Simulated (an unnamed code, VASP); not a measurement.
**MnO2 in VASP and in the unnamed code**

```
CELL_PARAMETERS angstrom
4.49522 0.00000 0.00000
0.00000 4.49522 0.00000
0.00000 0.00000 2.95494
ATOMIC_POSITIONS crystal
Mn 0.00000 0.00000 0.00000
Mn 0.50000 0.50000 0.50000
O 0.30400 0.30400 0.00000
O 0.69600 0.69600 0.00000
O 0.80400 0.19600 0.50000
O 0.19600 0.80400 0.50000
```

Alike in both runs: task single point; functional PBE; k mesh 4 × 4 × 6; occupations gaussian, width 0.0147 eV; collinear spin; Hubbard terms Mn d U = 2.27 eV.

|  | VASP | unnamed code |
| --- | --- | --- |
| version | VASP 6.6.1 | unnamed code |
| potentials or method | VASP PAW PBE potentials, release 64 (Mn_pv, O), cutoff 600 eV | PAW plane waves |
| valence electrons in the cell | 50 | 54 |

```tsv
	VASP	unnamed code	unnamed code less VASP
gap on the k mesh at the Fermi level (eV)	0.16	0.19	+0.035
pressure (GPa)	-9.0	-9.9	-0.95
traceless stress, the component that is largest in VASP (GPa)	-1.96	-1.93	+0.032
rms of the force components (eV/Å)	0.166	0.176	+0.0098
net moment per atom (μB)	0.00	0.00	0.000
size of the moment on the site where the two differ most (μB)	2.86	2.54	-0.319
```

Site moments also hang on the region over which each program counts them. The programs project onto different local orbitals, so the same U acts differently, and such runs can settle in different states. Atom by atom the forces differ by 0.010 eV/Å (rms over components). VASP's potentials hold 50 valence electrons a cell and the unnamed code's 54, so a difference there can come from the potentials and not from the codes.
